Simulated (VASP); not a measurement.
# ZnO in VASP: notebook

Runs on ZnO. Level: PBEsol. Tasks: single point.

All numbers are computed with VASP 6.6.1; they aren't measurements. Logs are shortened: lines on timing, memory, paths and dates and some standing lists are left out, and cuts for length are marked.

**1. The cell of the first run**

The cell holds a slab with vacuum, 36 atoms: a = 3.230 Å, b = 10.917 Å, c = 26.544 Å, α = 90.00°, β = 90.00°, γ = 98.51°.

**2. Single point, PBEsol**

Input file INCAR:

```
SYSTEM = ZnO
PREC = Accurate ; ENCUT = 520
EDIFF = 1E-6 ; ISMEAR = 0
SIGMA = 0.05 ; LREAL = Auto
LASPH = .TRUE. ; NELM = 80
ALGO = Normal ; ISIF = 2
LWAVE = .FALSE. ; LCHARG = .FALSE.
LDIPOL = .TRUE. ; IDIPOL = 3
DIPOL = 0.5 0.5 0.500 ; GGA = PS
ISYM = 0 ; NBANDS = 186
LUSENCCL = .FALSE.
```

Input file KPOINTS:

```
Automatic mesh
0
G
  8 3 1
  0 0 0
```

Input file POSCAR:

```
ZnO
1.0
    3.2300235054      0.0000000000      0.0000000000
   -1.6150117527     10.7972391836      0.0000000000
    0.0000000000      0.0000000000     26.5441468426
Zn O
18 18
Direct
    0.5108170502      0.0216341005      0.2825481657
    0.1386136862      0.2772273724      0.2910301870
    0.2775968662      0.5551937324      0.3334402936
    0.9053935022      0.8107870044      0.3419223149
    0.0443766822      0.0887533643      0.3843324215
    0.6721733182      0.3443466363      0.3928144428
    0.8111564981      0.6223129963      0.4352245494
    0.4389531341      0.8779062683      0.4437065708
    0.5779363141      0.1558726282      0.4861166774
    0.2057329501      0.4114659002      0.4945986987
    0.3447161301      0.6894322601      0.5370088053
    0.9725127661      0.9450255321      0.5454908266
    0.1114959460      0.2229918921      0.5879009332
    0.7392925820      0.4785851641      0.5963829545
    0.8782757620      0.7565515240      0.6387930611
    0.5060723980      0.0121447960      0.6472750824
    0.6450555780      0.2901111559      0.6896851890
    0.2728522140      0.5457044279      0.6981672104
    0.4224426054      0.8448852108      0.3018327896
    0.0502392414      0.1004784828      0.3103148110
    0.1892224214      0.3784448428      0.3527249176
    0.8170190574      0.6340381147      0.3612069389
    0.9560022373      0.9120044747      0.4036170455
    0.5837988733      0.1675977467      0.4120990668
    0.7227820533      0.4455641066      0.4545091734
    0.3505786893      0.7011573786      0.4629911947
    0.4895618693      0.9791237386      0.5054013013
    0.1173585053      0.2347170106      0.5138833226
    0.2563416853      0.5126833705      0.5562934292
    0.8841383212      0.7682766425      0.5647754506
    0.0231215012      0.0462430024      0.6071855572
    0.6509181372      0.3018362744      0.6156675785
    0.7899013172      0.5798026344      0.6580776851
    0.4176979532      0.8353959064      0.6665597064
    0.5566811332      0.1133622663      0.7089698130
    0.1844777692      0.3689555383      0.7174518343
```

Potentials or basis: VASP PAW PBE potentials, release 64 (Zn, O).

Started as:

```console
cat potpaw_PBE.64/Zn/POTCAR potpaw_PBE.64/O/POTCAR > POTCAR
mpirun -np 1 vasp_std > vasp.out
```

OUTCAR:

```text
SYSTEM = ZnO
   PREC = Accurate
   ENCUT = 520
   EDIFF = 1E-6
   ISMEAR = 0
   LREAL = Auto
   LASPH = .TRUE.
   NELM = 80
   ISIF = 2
   GGA = PS
   ISYM = 0

 ion  position               nearest neighbor table
   1  0.511  0.022  0.283-  20 1.97  20 1.97  19 1.98
   2  0.139  0.277  0.291-  21 1.97  20 1.98
   3  0.278  0.555  0.333-  22 1.97  22 1.97  21 1.98
   4  0.905  0.811  0.342-  19 1.97  19 1.97  23 1.97  22 1.98
   5  0.044  0.089  0.384-  20 1.97  24 1.97  24 1.97  23 1.98
   6  0.672  0.344  0.393-  21 1.97  21 1.97  25 1.97  24 1.98
   7  0.811  0.622  0.435-  22 1.97  26 1.97  26 1.97  25 1.98
   8  0.439  0.878  0.444-  27 1.97  23 1.97  23 1.97  26 1.98
   9  0.578  0.156  0.486-  28 1.97  28 1.97  24 1.97  27 1.98
  10  0.206  0.411  0.495-  29 1.97  25 1.97  25 1.97  28 1.98
  11  0.345  0.689  0.537-  30 1.97  30 1.97  26 1.97  29 1.98
  12  0.973  0.945  0.545-  27 1.97  27 1.97  31 1.97  30 1.98
  13  0.111  0.223  0.588-  32 1.97  32 1.97  28 1.97  31 1.98
  14  0.739  0.479  0.596-  29 1.97  29 1.97  33 1.97  32 1.98
  15  0.878  0.757  0.639-  30 1.97  34 1.97  34 1.97  33 1.98
  16  0.506  0.012  0.647-  31 1.97  31 1.97  35 1.97  34 1.98
  17  0.645  0.290  0.690-  32 1.97  36 1.97  36 1.97  35 1.98
  18  0.273  0.546  0.698-  33 1.97  33 1.97  36 1.98
  19  0.422  0.845  0.302-   4 1.97   4 1.97   1 1.98
  20  0.050  0.100  0.310-   5 1.97   1 1.97   1 1.97   2 1.98
  21  0.189  0.378  0.353-   6 1.97   6 1.97   2 1.97   3 1.98
  22  0.817  0.634  0.361-   7 1.97   3 1.97   3 1.97   4 1.98
  23  0.956  0.912  0.404-   8 1.97   8 1.97   4 1.97   5 1.98
  24  0.584  0.168  0.412-   5 1.97   5 1.97   9 1.97   6 1.98
  25  0.723  0.446  0.455-  10 1.97  10 1.97   6 1.97   7 1.98
  26  0.351  0.701  0.463-   7 1.97   7 1.97  11 1.97   8 1.98
  27  0.490  0.979  0.505-   8 1.97  12 1.97  12 1.97   9 1.98
  28  0.117  0.235  0.514-   9 1.97   9 1.97  13 1.97  10 1.98
  29  0.256  0.513  0.556-  10 1.97  14 1.97  14 1.97  11 1.98
  30  0.884  0.768  0.565-  15 1.97  11 1.97  11 1.97  12 1.98
  31  0.023  0.046  0.607-  16 1.97  16 1.97  12 1.97  13 1.98
  32  0.651  0.302  0.616-  17 1.97  13 1.97  13 1.97  14 1.98
  33  0.790  0.580  0.658-  18 1.97  18 1.97  14 1.97  15 1.98
  34  0.418  0.835  0.667-  15 1.97  15 1.97  16 1.98
  35  0.557  0.113  0.709-  16 1.97  17 1.98
  36  0.184  0.369  0.717-  17 1.97  17 1.97  18 1.98

IMPORTANT INFORMATION: All symmetrisations will be switched off!
NOSYMM: (Re-)initialisation of all symmetry stuff for point group C_1.

----------------------------------------------------------------------------------------

                                     Primitive cell

  volume of cell :     925.7360

  direct lattice vectors                    reciprocal lattice vectors
     3.230023505  0.000000000  0.000000000     0.309595270  0.046308134 -0.000000000
    -1.615011753 10.797239184  0.000000000     0.000000000  0.092616268  0.000000000
     0.000000000  0.000000000 26.544146843     0.000000000 -0.000000000  0.037673089

  length of vectors
     3.230023505 10.917354851 26.544146843     0.313039414  0.092616268  0.037673089

  position of ions in fractional coordinates (direct lattice)
     0.510817050  0.021634101  0.282548166
     0.138613686  0.277227372  0.291030187
     0.277596866  0.555193732  0.333440294
     0.905393502  0.810787004  0.341922315
     0.044376682  0.088753364  0.384332421
     0.672173318  0.344346636  0.392814443
[... 28 lines left out ...]
     0.556681133  0.113362266  0.708969813
     0.184477769  0.368955538  0.717451834

  ion indices of the primitive-cell ions
   primitive index   ion index
                 1           1
                 2           2
                 3           3
                 4           4
                 5           5
                 6           6
[... 28 lines left out ...]
                35          35
                36          36

----------------------------------------------------------------------------------------

 KPOINTS: Automatic mesh

[... 41 lines left out ...]
   EFERMI_NEDOS =   21; number of points for ismear=-14 and -15
   IALGO  =     38    algorithm
   IMIX   =      4    mixing-type and parameters
     AMIX     =   0.40;   BMIX     =  1.00
     AMIX_MAG =   1.60;   BMIX_MAG =  1.00
  volume/ion in A,a.u.               =      25.71       173.53
  Fermi-wavevector in a.u.,A,eV,Ry     =   1.153703  2.180183 18.109778  1.331031
  Thomas-Fermi vector in A             =   2.290345
   LORBIT       =      0    0 simple, 1 ext, 2 COOP (PROOUT), +10 PAW based schemes
   GGA     = PS    functional components
   LHFCALC =     F    Hartree Fock is set to
   AEXX    =    0.0000 exact exchange contribution
   IVDW    =     0    specifies the selected vdW correction
   LEPSILON=     F    determine dielectric tensor
   LRPA    =     F    only Hartree local field effects (RPA)
 non-spin polarized calculation
 Gauss-broadening in eV      SIGMA  =   0.05
  energy-cutoff  :      520.00
  volume of cell :      925.74
 maximum number of plane-waves:     25016
   NGX = 13   NGY = 41   NGZ = 99

 dipolmoment           0.000000      0.000000     -2.362111 electrons x Angstroem

 number of electron     324.0000001 magnetization

 dipolmoment           0.000000      0.000000      0.616627 electrons x Angstroem

 Free energy of the ion-electron system (eV)
  ---------------------------------------------------
  ext. energy  EPLUGINS =         0.00000000
  ---------------------------------------------------
  free energy    TOTEN  =      -165.02773288 eV

  energy without entropy =     -165.00652493  energy(sigma->0) =     -165.01712891

 E-fermi :  -2.1453     XC(G=0):  -5.7523

 val. band max:       -2.1471506588   @ k =   0.0000   0.0000   0.0000
 cond. band min:      -2.1343909771   @ k =   0.1250   0.0000   0.0000
 fundamental gap:      0.0127596817
 Fermi energy:        -2.1452689273

 k-point     1 :       0.0000    0.0000    0.0000
  band No.  band energies     occupation
      1     -21.8002      2.00000
      2     -21.6553      2.00000
      3     -21.4508      2.00000
      4     -21.0263      2.00000
      5     -20.8485      2.00000
      6     -20.7310      2.00000
[... 2290 lines left out ...]
    173       1.9410      0.00000
    174       2.2855      0.00000
 [bands above 174 left out]

------------------------ aborting loop because EDIFF is reached ----------------------------------------

 vacuum level on the upper side and lower side of the slab       (xc-potential included)         1.359        -1.727

  FORCE on cell =-STRESS in cart. coord.  units (eV):
  Direction    XX          YY          ZZ          XY          YZ          ZX
  --------------------------------------------------------------------------------------
  -------------------------------------------------------------------------------------
  Total       -3.7885192     -8.7687923     -0.8080405      0.0025606     -0.2021499     -0.0049179
  in kB       -6.5568145    -15.1762052     -1.3984809      0.0044316     -0.3498621     -0.0085115
  external PRESSURE =      -7.7105002 kB  Pullay stress =       0.0000000 kB

 VOLUME and BASIS-vectors are now :
 -----------------------------------------------------------------------------
  energy-cutoff  :      520.00
  volume of cell :      925.74
      direct lattice vectors                 reciprocal lattice vectors
     3.230023505  0.000000000  0.000000000     0.309595270  0.046308134 -0.000000000
    -1.615011753 10.797239184  0.000000000     0.000000000  0.092616268  0.000000000
     0.000000000  0.000000000 26.544146843     0.000000000 -0.000000000  0.037673089

 POSITION                                       TOTAL-FORCE (eV/Angst)
 -----------------------------------------------------------------------------------
      1.61501      0.23359      7.50000        -0.000165     -1.300751      1.339864
      0.00000      2.99329      7.72515         0.001243      0.076246     -0.119973
      0.00000      5.99456      8.85089        -0.001093      0.067197      1.024536
      1.61501      8.75426      9.07604        -0.001076      0.646758     -0.835111
      0.00000      0.95829     10.20178        -0.001199     -0.319563      0.573623
      1.61501      3.71799     10.42692        -0.001364     -0.149487      0.539383
[... 28 lines left out ...]
      1.61501      1.22400     18.81900        -0.000467      0.557768     -1.384926
      0.00000      3.98370     19.04415        -0.001758      1.193695     -0.834602
 -----------------------------------------------------------------------------------
    total drift:                                0.000147     -0.003160      0.002426

  FREE ENERGIE OF THE ION-ELECTRON SYSTEM (eV)
  ---------------------------------------------------
  free  energy   TOTEN  =      -165.0277328755 eV

  energy  without entropy=     -165.0065249346  energy(sigma->0) =     -165.01712891

 vacuum level on the upper side and lower side of the slab         4.791         1.639
```

Run time: 15 min. Hardware: 1 × NVIDIA H100 80GB with 1 thread of AMD EPYC 7R13 (Zen 3), shared host; peak memory 2.5 GiB.

What came out:

```
Free energy            : -165.0277 eV
Largest force          : 1.871 eV/Å
Band gap on the k mesh : zero (bands 162 and 163 overlap by 0.10 eV)
```

Forces in eV/Å, atoms in the order of the input:
```
Zn   0.000 -1.301  1.340
Zn   0.001  0.076 -0.120
Zn  -0.001  0.067  1.025
Zn  -0.001  0.647 -0.835
Zn  -0.001 -0.320  0.574
Zn  -0.001 -0.149  0.539
Zn   0.000  0.056  0.626
Zn   0.000  0.145  0.224
Zn   0.002 -0.078  0.452
Zn   0.002 -0.110  0.409
Zn   0.001  0.155  0.434
Zn   0.001  0.039  0.474
Zn  -0.002 -0.108  0.527
Zn  -0.001 -0.361  0.185
Zn  -0.001  1.109  0.971
Zn  -0.002 -0.174  1.646
Zn   0.000 -0.777  1.703
Zn   0.001 -1.649 -0.582
O    0.001  0.787 -0.114
O    0.000  0.181 -1.015
O    0.001  0.451 -0.533
O    0.000 -0.617 -1.088
O    0.000  0.121  0.024
O    0.001  0.132 -0.488
O   -0.003  0.041 -0.445
O   -0.002 -0.168 -0.493
O    0.000  0.016 -0.353
O    0.000  0.086 -0.454
O    0.001  0.052 -0.220
O    0.001 -0.196 -0.583
O   -0.001  0.061 -0.616
O    0.003  0.205 -0.666
O    0.000  0.317  0.672
O    0.001 -0.488 -1.003
O    0.000  0.558 -1.385
O   -0.002  1.194 -0.835
```

Caveat: the PAW data sets were made with another functional, which shifts forces and pressure a little.

**3. Single point, PBEsol**

Input file INCAR:

```
PREC = Accurate ; ENCUT = 520
EDIFF = 1E-6 ; ISMEAR = 0
SIGMA = 0.05 ; LREAL = Auto
LASPH = T ; NELM = 60
ALGO = Normal ; ISIF = 2
LWAVE = F ; LCHARG = F
LDIPOL = T ; IDIPOL = 3
DIPOL = 0.5 0.5 0.500 ; GGA = PS
ISYM = 0 ; NBANDS = 186
LUSENCCL = F
```

Input file KPOINTS:

```
Automatic mesh
0
Gamma
  8 3 1
```

Input file POSCAR:

```
ZnO
1.0
    3.2300235054      0.0000000000      0.0000000000
   -1.6150117527     10.7972391836      0.0000000000
    0.0000000000      0.0000000000     26.5441468426
Zn O
18 18
Direct
    0.5064405676      0.0128730559      0.2976685367
    0.1396230715      0.2792386868      0.2892502947
    0.2744332612      0.5488666957      0.3467524460
    0.9042378792      0.8084792986      0.3377709410
    0.0421954634      0.0843858002      0.3883222005
    0.6680122184      0.3360056063      0.3943580568
    0.8114150373      0.6228289134      0.4376767456
    0.4395430692      0.8791065324      0.4436922783
    0.5774599840      0.1549031612      0.4906589262
    0.2043743502      0.4087114930      0.4946464288
    0.3466211965      0.6932361808      0.5363886091
    0.9736521052      0.9474094366      0.5475528271
    0.1127475307      0.2254411288      0.5934904703
    0.7387152907      0.4773355588      0.5930144530
    0.8839541386      0.7679182528      0.6373390538
    0.5065915636      0.0137945270      0.6517913877
    0.6444647021      0.2885897619      0.7000371869
    0.2639613374      0.5276664930      0.6832337961
    0.4214383233      0.8428805709      0.3013903545
    0.0527558129      0.1055047865      0.3095426548
    0.1868346179      0.3736496691      0.3520546008
    0.8159433687      0.6318869316      0.3592433841
    0.9540262564      0.9080729747      0.4019264330
    0.5818198171      0.1636346746      0.4133322610
    0.7223707460      0.4447016326      0.4524133172
    0.3505174902      0.7010339113      0.4600801113
    0.4890502012      0.9781810646      0.5046786892
    0.1179791779      0.2359388686      0.5150224837
    0.2579161028      0.5157299194      0.5533364949
    0.8844679955      0.7689266779      0.5599673084
    0.0242435874      0.0487724077      0.6071687409
    0.6543223791      0.3085864628      0.6164287917
    0.7944993825      0.5887382566      0.6540141710
    0.4198306541      0.8396511552      0.6561939914
    0.5602679764      0.1210346840      0.7050199956
    0.1885800924      0.3768982667      0.7145415779
```

Potentials or basis: VASP PAW PBE potentials, release 64 (Zn, O).

Started as:

```console
cat potpaw_PBE.64/Zn/POTCAR potpaw_PBE.64/O/POTCAR > POTCAR
mpirun -np 1 vasp_std > vasp.out
```

Wall time 15 min (1 × NVIDIA H100 80GB with 1 thread of AMD EPYC 7R13 (Zen 3), shared host); peak memory 2.5 GiB.

It converged, with:

| Item | Value |
| --- | --- |
| Free energy | -166.6353 eV |
| Largest force | 0.109 eV/Å |
| Band gap on the k mesh | zero (bands 162 and 163 overlap by 0.07 eV) |

Forces on the atoms (eV/Å):
```
Zn  -0.002  0.045 -0.033
Zn   0.001  0.035 -0.088
Zn  -0.001 -0.002 -0.036
Zn  -0.002 -0.014  0.014
Zn   0.000  0.006 -0.032
Zn  -0.001  0.007 -0.026
Zn   0.000 -0.008 -0.030
Zn  -0.001 -0.006 -0.009
Zn   0.001  0.007 -0.024
Zn   0.003  0.000 -0.020
Zn   0.001 -0.006 -0.023
Zn   0.002  0.005 -0.018
Zn  -0.001  0.005 -0.025
Zn  -0.001  0.013 -0.004
Zn  -0.001 -0.029 -0.019
Zn  -0.001 -0.006 -0.039
Zn   0.000  0.054 -0.007
Zn   0.002  0.048  0.016
O    0.001 -0.082 -0.064
O    0.001  0.012  0.013
O    0.000 -0.025  0.015
O    0.000  0.039  0.013
O   -0.001 -0.033 -0.008
O   -0.001 -0.004  0.025
O    0.001  0.001  0.019
O   -0.001  0.011  0.019
O    0.000 -0.012  0.016
O    0.005 -0.006  0.031
O   -0.001  0.015  0.012
O    0.001  0.000  0.025
O    0.002 -0.010  0.027
O   -0.001 -0.004  0.050
O    0.000  0.040 -0.012
O   -0.001 -0.009  0.051
O    0.003 -0.057  0.093
O   -0.002 -0.029  0.077
```

Levels at points of the mesh, in eV from the Fermi level:
| k point | band 160 | band 161 | band 162 | band 163 | band 164 | band 165 |
| --- | --- | --- | --- | --- | --- | --- |
| (0.00, 0.00, 0.00) | -0.22 | -0.09 | 0.05 | 0.31 | 0.84 | 1.75 |
| (0.50, 0.00, 0.00) | -0.61 | -0.55 | -0.01 | 1.79 | 1.82 | 3.89 |

Caveat: the PAW data sets were made with another functional, which shifts forces and pressure a little.

**4. Single point, PBEsol**

Input file INCAR:

```
SYSTEM = ZnO
ALGO     = Normal         ! electronic algorithm
DIPOL    = 0.5 0.5 0.506
EDIFF    = 1E-6           ! SCF threshold, eV
ENCUT    = 520            ! plane-wave cutoff, eV
GGA      = PS             ! functional
IDIPOL   = 3            
ISIF     = 2              ! what is computed and relaxed
ISMEAR   = 0              ! smearing method
ISYM     = 0            
KPAR     = 4            
LASPH    = .True.         ! aspherical terms in the spheres
LCHARG   = .False.        ! write CHGCAR
LDIPOL   = .True.       
LREAL    = Auto         
LWAVE    = .False.        ! write WAVECAR
NBANDS   = 106            ! bands
NELM     = 80             ! most SCF steps
PREC     = Accurate       ! precision mode
SIGMA    = 0.05           ! smearing width, eV
```

Input file KPOINTS:

```
k-points
0
Gamma
  9 5 1
  0 0 0
```

Input file POSCAR:

```
ZnO
1.0
    3.2300235058      0.0000000000      0.0000000000
   -1.6150117529      5.9172362761      0.0000000000
    0.0000000000      0.0000000000     26.9140643044
O Zn
10 10
Direct
    0.2912594937      0.5824405546      0.2934152577
    0.6872193433      0.3743180897      0.3699619346
   -0.0086588630     -0.0174854557      0.3577557930
    0.3623745567      0.7246012113      0.4445902146
    0.6176470775      0.2352523461      0.4648079280
    0.9632662393      0.9264600826      0.5407408744
    0.2370222791      0.4740723351      0.5538761702
    0.5804067312      0.1608574369      0.6319991421
    0.8514582754      0.7032330926      0.6480440480
    0.1853012417      0.3707748505      0.7240643161
    0.8555640917      0.7110726168      0.3164624502
    0.1545102685      0.3089182992      0.3328851024
    0.5134937104      1.0268852780      0.4014727132
    0.7724141907      0.5446711623      0.4293274490
    0.1096144329      0.2191870265      0.5024214198
    0.3861003505      0.7721399093      0.5151541271
    0.7268702743      0.4537627617      0.5917806583
    0.9982451094      0.9965337419      0.6099942810
    0.3128846694      0.6261204667      0.6810797426
    0.6238017539      0.2477746476      0.7010495186
```

Potentials or basis: VASP PAW PBE potentials, release 64 (O, Zn).

Started as:

```console
cat potpaw_PBE.64/O/POTCAR potpaw_PBE.64/Zn/POTCAR > POTCAR
mpirun -np 4 vasp_std > vasp.out
```

Run time: 40 min. Hardware: 4 MPI ranks of Oxide Virtual Turin-like, shared host; peak memory 1 GiB.

It converged, with:

| Item | Value |
| --- | --- |
| Free energy | -93.1315 eV |
| Largest force | 0.109 eV/Å |
| Band gap on the k mesh | 0.02 eV |

Forces on the atoms (eV/Å):
```
O    0.000 -0.021 -0.086
O    0.000  0.000 -0.016
O    0.004 -0.001 -0.032
O    0.002  0.030 -0.045
O    0.002 -0.008 -0.034
O   -0.001 -0.005 -0.018
O    0.004  0.004 -0.037
O    0.000  0.001 -0.016
O   -0.001  0.029 -0.041
O    0.001 -0.006  0.109
Zn   0.000  0.032  0.015
Zn   0.000 -0.052 -0.062
Zn  -0.002 -0.007  0.039
Zn   0.000  0.028  0.038
Zn  -0.001  0.004  0.034
Zn  -0.001 -0.009  0.025
Zn  -0.002  0.005  0.047
Zn  -0.002 -0.004  0.025
Zn   0.001  0.034  0.033
Zn  -0.002 -0.053  0.022
```

Levels at points of the mesh, in eV from the valence-band top:
```tsv
k point	band 88	band 89	band 90	band 91	band 92	band 93
(0.00, 0.00, 0.00)	-0.59	-0.56	-0.07	0.05	0.97	1.94
```

Caveat: semilocal functionals underestimate gaps, and a narrow one can read as zero; the PAW data sets were made with another functional, which shifts forces and pressure a little.

**5. Overview**

| potentials or basis | cell | k mesh | gap on the mesh (eV) | largest force (eV/Å) |
| --- | --- | --- | --- | --- |
| VASP PAW PBE potentials, release 64 (Zn, O) | a = 3.230, b = 10.917, c = 26.544 Å, angles 90.0, 90.0, 98.5°, 36 atoms, atomic positions A | 8 × 3 × 1 | none | 1.87 |
| VASP PAW PBE potentials, release 64 (Zn, O) | a = 3.230, b = 10.917, c = 26.544 Å, angles 90.0, 90.0, 98.5°, 36 atoms, atomic positions B | 8 × 3 × 1 | none | 0.11 |
| VASP PAW PBE potentials, release 64 (O, Zn) | a = 3.230, b = 6.134, c = 26.914 Å, angles 90.0, 90.0, 105.3°, 20 atoms, atomic positions C | 9 × 5 × 1 | 0.02 | 0.11 |

Alike in all rows: task single point; level PBEsol; no spin polarisation; cutoff (eV) 520; smearing gaussian 0.05 eV.

Caveats: the PAW data sets were made with another functional, which shifts forces and pressure a little; semilocal functionals underestimate gaps, and a narrow one can read as zero (at least some runs).

Absolute energies hang on the potentials; compare differences alone.

The gap in the log of VASP goes by the Fermi energy; the results here count the filled bands.